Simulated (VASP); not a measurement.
Input of a VASP 6.6.1 run:

Contents of INCAR:

```
PREC     = Accurate       # precision mode
ENCUT    = 600            # plane-wave cutoff, eV
EDIFF    = 1E-7           # SCF threshold, eV
ISMEAR   = -1             # smearing method
SIGMA    = 0.05           # smearing width, eV
LREAL    = F              # projectors in reciprocal space
LASPH    = T              # aspherical terms in the spheres
NELM     = 120            # most SCF steps
ALGO     = Normal         # electronic algorithm
ISIF     = 3              # what is computed and relaxed
LWAVE    = F              # write WAVECAR
LCHARG   = F              # write CHGCAR
GGA      = PS             # functional
IBRION   = 2              # ionic algorithm
NSW      = 80             # ionic steps
EDIFFG   = -0.005         # ionic threshold
PSTRESS  = 50.0         
GGA_COMPAT= F            
NELMIN   = 4
```

The input KPOINTS:

```
Automatic mesh
0
Gamma
  10 10 10
```

The input POSCAR:

```
HfN
1.0
    0.0000000000      2.2560000000      2.2560000000
    2.2560000000      0.0000000000      2.2560000000
    2.2560000000      2.2560000000      0.0000000000
Hf N
1 1
Direct
    0.0000000000      0.0000000000      0.0000000000
    0.5000000000      0.5000000000      0.5000000000
```

Potentials or basis: VASP PAW PBE potentials, release 64 (Hf_pv, N).

The run is started by

```console
$ cat potpaw_PBE.64/Hf_pv/POTCAR potpaw_PBE.64/N/POTCAR > POTCAR
$ mpirun -np 1 vasp_std > vasp.out
```

(1) Predict the space group after relaxing (to 0.1 Å).

(2) Predict the band gap on the k mesh.

(3) Estimate the relaxed cell.

(4) Predict the relaxed volume.

Results:

(1) Fm-3m (No. 225).

(2) zero (an odd number of electrons rules out a gap without spin polarisation).

(3) a = 3.157 Å, b = 3.157 Å, c = 3.157 Å, α = 60.00°, β = 60.00°, γ = 60.00°.

(4) 11.13 Å³/atom.

Caveat: the cell is relaxed towards a set pressure, so the run minimises the enthalpy, not the energy; the PAW data sets were made with another functional, which shifts forces and pressure a little; spin-orbit coupling is left out, which moves the levels of the heavy elements; an odd number of electrons without spin polarisation forces a metal; a magnetic or distorted state may lie lower.

Time and hardware: the PBEsol cell relaxation behind this (2 atoms in its input) took 85 s (wall time) on one MPI rank of Intel Xeon 8259CL. The host was shared with other jobs.
